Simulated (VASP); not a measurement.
A run of VASP 6.6.1:

INCAR

```
SYSTEM = MgCd2Se
PREC     = Accurate       ! precision mode
ENCUT    = 600            ! plane-wave cutoff, eV
EDIFF    = 1E-6           ! SCF threshold, eV
ISMEAR   = 0              ! smearing method
SIGMA    = 0.2            ! smearing width, eV
LREAL    = .False.        ! projectors in reciprocal space
LASPH    = .True.         ! aspherical terms in the spheres
NELM     = 120            ! most SCF steps
ALGO     = Normal         ! electronic algorithm
ISIF     = 2              ! what is computed and relaxed
LWAVE    = .False.        ! write WAVECAR
LCHARG   = .True.         ! write CHGCAR
GGA      = PE             ! functional
LELF     = .True.         ! ELF
LVHAR    = .True.       
NBANDS   = 24             ! bands
GGA_COMPAT= .False.
```

File KPOINTS:

```
regular mesh
0
Gamma
  5 5 4
  0 0 0
```

File POSCAR:

```
MgCd2Se
1.0
    5.2443246491     -0.0000000032      0.0000000000
   -2.6221623218      4.5417183734      0.0000000000
    0.0000000000      0.0000000000      4.9640345855
Mg Cd Se
1 2 1
Direct
    0.0000000000      0.0000000000      0.0000000000
    0.3333333333      0.6666666667      0.0000000000
    0.6666666667      0.3333333333      0.0000000000
    0.0000000000      0.0000000000      0.5000000000
```

Potentials or basis: VASP PAW PBE potentials, release 64 (Mg, Cd, Se).

Run with:

```bash
$ cat potpaw_PBE.64/Mg/POTCAR potpaw_PBE.64/Cd/POTCAR potpaw_PBE.64/Se/POTCAR > POTCAR
$ mpirun -np 1 vasp_std > vasp.out
```

Hardware: 1 thread of Intel Xeon 8481C (shared host).

Problem. Estimate the wall time of this run.

Solution. Run time: 54 s on 1 thread of Intel Xeon 8481C, on a shared host, peak memory 0.28 GiB. Counts: scf iterations 13, k points 15.
